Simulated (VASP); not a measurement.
Input of a VASP 6.6.1 run:

POSCAR

```
BeSe
1.0
    2.5814836976      2.5814836976      0.0000000000
   -2.5814836976      2.5814836976      0.0000000000
    0.0730153851      0.0730153851      5.1629673952
Be Se
2 2
Direct
    0.0000000000      0.0000000000      0.0000000000
    0.5000000000      0.5000000000      0.5000000000
    0.5000000000      0.0000000000      0.7500000000
    0.0000000000      0.5000000000      0.2500000000
```

Contents of INCAR.step1:

```
ALGO = Normal ; EDIFF = 1E-5
EDIFFG = -0.01 ; ENCUT = 580
GGA = PE ; GGA_COMPAT = False
IBRION = 2 ; ISMEAR = 0
LASPH = True ; LCHARG = False
LREAL = False ; LWAVE = True
NELM = 120 ; NELMIN = 4
NSW = 100 ; PREC = Accurate
SIGMA = 0.02
```

Contents of INCAR.step2:

```
ALGO = Normal ; EDIFF = 1E-7
EDIFFG = -0.008 ; ENCUT = 580
GGA_COMPAT = False ; IBRION = 2
ISIF = 2 ; ISMEAR = 0
ISTART = 1 ; LASPH = True
LCHARG = False ; LMIXTAU = True
LREAL = False ; LWAVE = False
METAGGA = R2SCAN ; NELM = 120
NELMIN = 4 ; NSW = 60
PREC = Accurate ; SIGMA = 0.02
```

KPOINTS

```
k-points
0
Gamma
  6 6 6
```

Potentials or basis: VASP PAW PBE potentials, release 64 (Be, Se).

The run is started by

```sh
$ cat potpaw_PBE.64/Be/POTCAR potpaw_PBE.64/Se/POTCAR > POTCAR
$ cp INCAR.step1 INCAR
$ mpirun -np 1 vasp_std > vasp.out
$ cp INCAR.step2 INCAR
$ mpirun -np 1 vasp_std > vasp.out
```

(1) What does it give for the energy gained by relaxing?

(2) What does it give for the band gap on the k mesh?

Results:

(1) 0.2 meV/atom.

(2) 3.04 eV.

Caveat: the cell differs from its parent crystal (shear of c along a, cell held: +2.0 %).

The r2SCAN relaxation behind this (4 atoms in its input) needed 13 min of wall time on one MPI rank of virtual AMD Turin. The host was shared with other jobs.
